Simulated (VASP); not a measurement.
Write the native input for VASP 6.6.1 that does the following.

| Property | Result |
| --- | --- |
| Task | single point |
| Functional | r2SCAN |
| Potentials or basis | VASP PAW PBE potentials, release 64 (B_h, N_h) |
| Cutoff | 1460 eV |
| k mesh | 8 × 8 × 8 |
| Occupations | gaussian, width 0.01 eV |
| Spin | no spin polarisation |
| Dipole correction | no |
| Further INCAR settings | ALGO = Normal; EDIFF = 1e-06; NBANDS = 11 |

The system is BN.

```
CELL_PARAMETERS angstrom
0.00000 1.80482 1.80482
1.80482 0.00000 1.80482
1.80482 1.80482 0.00000
ATOMIC_POSITIONS crystal
B 0.00000 0.00000 0.00000
N 0.25000 0.25000 0.25000
```

These files were run (other wordings do the same):

POSCAR

```
BN
1.0
    0.0000000000      1.8048245542      1.8048245542
    1.8048245542      0.0000000000      1.8048245542
    1.8048245542      1.8048245542      0.0000000000
B N
1 1
Direct
    0.0000000000      0.0000000000      0.0000000000
    0.2500000000      0.2500000000      0.2500000000
```

INCAR.step1

```
ALGO     = Normal         # electronic algorithm
EDIFF    = 1E-5           # SCF threshold, eV
ENCUT    = 1460           # plane-wave cutoff, eV
GGA      = PE             # functional
GGA_COMPAT= F            
ISMEAR   = 0              # smearing method
LASPH    = T              # aspherical terms in the spheres
LCHARG   = F              # write CHGCAR
LREAL    = F              # projectors in reciprocal space
LWAVE    = T              # write WAVECAR
NBANDS   = 11             # bands
NELM     = 120            # most SCF steps
PREC     = Accurate       # precision mode
SIGMA    = 0.01           # smearing width, eV
```

INCAR.step2

```
ALGO     = Normal         # electronic algorithm
EDIFF    = 1E-6           # SCF threshold, eV
ENCUT    = 1460           # plane-wave cutoff, eV
GGA_COMPAT= F            
ISIF     = 2              # what is computed and relaxed
ISMEAR   = 0              # smearing method
ISTART   = 1            
LASPH    = T              # aspherical terms in the spheres
LCHARG   = F              # write CHGCAR
LMIXTAU  = T            
LREAL    = F              # projectors in reciprocal space
LWAVE    = F              # write WAVECAR
METAGGA  = R2SCAN         # meta-GGA
NBANDS   = 11             # bands
NELM     = 120            # most SCF steps
PREC     = Accurate       # precision mode
SIGMA    = 0.01           # smearing width, eV
```

KPOINTS

```
k-points
0
Gamma
  8 8 8
```

Potentials or basis: VASP PAW PBE potentials, release 64 (B_h, N_h).

The run is started by

```console
$ cat potpaw_PBE.64/B_h/POTCAR potpaw_PBE.64/N_h/POTCAR > POTCAR
$ cp INCAR.step1 INCAR
$ mpirun -np 1 vasp_std > vasp.out
$ cp INCAR.step2 INCAR
$ mpirun -np 1 vasp_std > vasp.out
```

Results of the run:

```
Pressure               : -0.4 GPa
Band gap on the k mesh : 5.00 eV (least direct gap 9.57 eV)
```

Caveat: the PAW data sets were made with another functional, which shifts forces and pressure a little.

Run time: 38 s on 1 thread of AMD EPYC 7R13 Processor (Zen 3) (shared host), peak memory 0.15 GiB.
